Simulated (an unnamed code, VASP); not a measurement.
Two plane-wave programs on Rh

The input POSCAR:

```
Rh
1.0
    0.0000000000      1.9733027232      1.9733027232
    1.9733027232      0.0000000000      1.9733027232
    1.9733027232      1.9733027232      0.0000000000
Rh
1
Direct
    0.0000000000      0.0000000000      0.0000000000
```

INCAR.step1

```
SYSTEM = Rh
  PREC = Accurate
  ENCUT = 520
  ISMEAR = -1
  SIGMA = 0.05
  LREAL = .False.
  LASPH = .True.
  NELM = 150
  ISPIN = 2
  MAGMOM = 1
  LMAXMIX = 4
  NBANDS = 18
  GGA = PE
  ALGO = Normal
  EDIFF = 1E-4
  LWAVE = .True.
  LCHARG = .False.
```

File INCAR.step2:

```
SYSTEM = Rh
  PREC = Accurate
  ENCUT = 520
  EDIFF = 1E-6
  ISMEAR = -1
  SIGMA = 0.05
  LREAL = .False.
  LASPH = .True.
  NELM = 150
  ALGO = Normal
  ISIF = 2
  LWAVE = .False.
  LCHARG = .False.
  ISPIN = 2
  MAGMOM = 1
  LORBIT = 11
  LMAXMIX = 4
  METAGGA = R2SCAN
  LMIXTAU = .True.
  NBANDS = 18
  ISTART = 1
```

Contents of KPOINTS:

```
Automatic mesh
0
Gamma
  23 23 23
  0 0 0
```

Input for the unnamed code:

```yaml
crystal:
  lattice:
    - [0.0, 1.9733027179, 1.9733027179]
    - [1.9733027179, 0.0, 1.9733027179]
    - [1.9733027179, 1.9733027179, 0.0]
  atoms:
    - { symbol: Rh, position: [0.0, 0.0, 0.0], spin: 1.0 }
hamiltonian:
  xc: r2scan
  pseudopotentials:
    kind: paw
    paw:
      Rh: "pseudopotentials/Rh.paw"
basis:
  ecutwfc: 500
  fft_grid_basis: typed
kpoints:
  mp_grid: { grid: [23, 23, 23], shift: [0, 0, 0] }
magnetization:
  spin_polarized: true
scf:
  occupations: { method: fermi_dirac, width: 0.05 }
output:
  stress: true
```

Alike in both runs: task single point; functional r2SCAN; k mesh 23 × 23 × 23; occupations fermi-dirac, width 0.05 eV; collinear spin.

|  | VASP | unnamed code |
| --- | --- | --- |
| version | VASP 6.6.1 | unnamed code |
| potentials or method | VASP PAW PBE potentials, release 64 (Rh_pv) | plane waves (500 eV) with PAW, scalar-relativistic |
| plane-wave cutoff (eV) | 520 | 500 |
| valence electrons in the cell | 15 | 17 |

|  | VASP | unnamed code | unnamed code less VASP |
| --- | --- | --- | --- |
| pressure (GPa) | -23.1 | -23.8 | -0.68 |
| net moment per atom (μB) | 0.00 | 0.00 | 0.000 |

VASP's potentials were made for PBE, not for r2SCAN. VASP's potentials hold 15 valence electrons a cell and the unnamed code's 17, so a difference there can come from the potentials and not from the codes. The unnamed code's warnings: seeded moment not kept, stability check not made.
